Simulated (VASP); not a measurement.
LaTl3, 4 atoms in the cell. Symmetry: Pm-3m, No. 221, cubic system. Conventional cell: a = 4.767 Å, b = 4.767 Å, c = 4.767 Å, α = 90.00°, β = 90.00°, γ = 90.00°. La (site symmetry m-3m) has 12 Tl at 3.37 Å within 4.4 Å. Tl (site symmetry 4/mmm) has 4 La at 3.37 Å and 8 Tl at 3.37 Å within 4.4 Å. 

- Program: VASP 6.6.1
- Task: single point
- Functional: PBEsol
- Potentials or basis: VASP PAW PBE potentials, release 64 (La, Tl_d)
- Cutoff: 520 eV
- k mesh: 8 × 8 × 8
- Occupations: fermi-dirac, width 0.05 eV
- Spin: no spin polarisation
- Dipole correction: no
- Further INCAR settings: ALGO = Normal; EDIFF = 1e-06; NBANDS = 33

Potentials or basis: VASP PAW PBE potentials, release 64 (La, Tl_d).

Run with:

```sh
$ cat potpaw_PBE.64/La/POTCAR potpaw_PBE.64/Tl_d/POTCAR > POTCAR
$ mpirun -np 1 vasp_std > vasp.out
```

Hardware: 1 thread of Intel Xeon 8259CL (shared host).

**Question.** Estimate the wall time of this run.

**Answer.** Run time: 3.4 min on 1 thread of Intel Xeon 8259CL (shared host), peak memory 0.28 GiB. Counts: scf iterations 14, k points 35.
